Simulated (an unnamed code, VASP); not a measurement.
## Two plane-wave programs on Sn6Ge

```xyz
7
Lattice="6.1280 0.0000 0.0000 -3.0640 5.3070 0.0000 0.0000 0.0000 6.1171" Properties=species:S:1:pos:R:3 pbc="T T T"
Sn    1.9450    3.3688    1.7527
Sn   -1.9450    3.3688    4.3645
Sn    3.8900    0.0000    4.3645
Sn    1.1190    1.9382    4.3645
Sn   -1.1190    1.9382    1.7527
Sn    2.2381    0.0000    1.7527
Ge    0.0000    0.0000    0.0000
```

Change from the starting cell: species swapped into the Ti6O type (P-31m, No. 162).

Alike in both runs: functional PBE; k mesh 6 × 6 × 6; occupations gaussian, width 0.1 eV; no spin polarisation.

The unnamed code relaxed the structure, and its values are those at the end. VASP's run is a single point on that final structure, the one shown.

```csv
,VASP,unnamed code
version,VASP 6.6.1,unnamed code
potentials or method,"VASP PAW PBE potentials, release 64 (Sn_d, Ge_d)","scalar-relativistic, plane waves, PAW"
plane-wave cutoff (eV),520,420
valence electrons in the cell,98,98
```

|  | VASP | unnamed code | unnamed code less VASP |
| --- | --- | --- | --- |
| gap on the k mesh at the Fermi level (eV) | none | none | - |
| pressure (GPa) | -0.1 | 0.0 | +0.09 |

A gap of «none» marks a metal or a gap that the smearing closes. The functional is the same, so the differences come from potentials, cutoffs and numerics.

Run times:

|  | unnamed code | VASP |
| --- | --- | --- |
| wall time | 139 s | not given |
| run on | 1 thread | 1 core |
| processor | Arm Neoverse V2 | Intel Xeon 6975P-C (Granite Rapids) |
| launch command | `dft run input.yaml --threads 1 --pin off --max-ram 2560MiB --backend cpu --events-out ev --progress --plain --runs-dir out` | `mpirun -np 1 vasp_std > vasp.out` |

Each time is that of a single run on a host shared with other jobs, which can slow it. The unnamed code's time covers its whole relaxation, of 5 steps. The unnamed code was a development build.
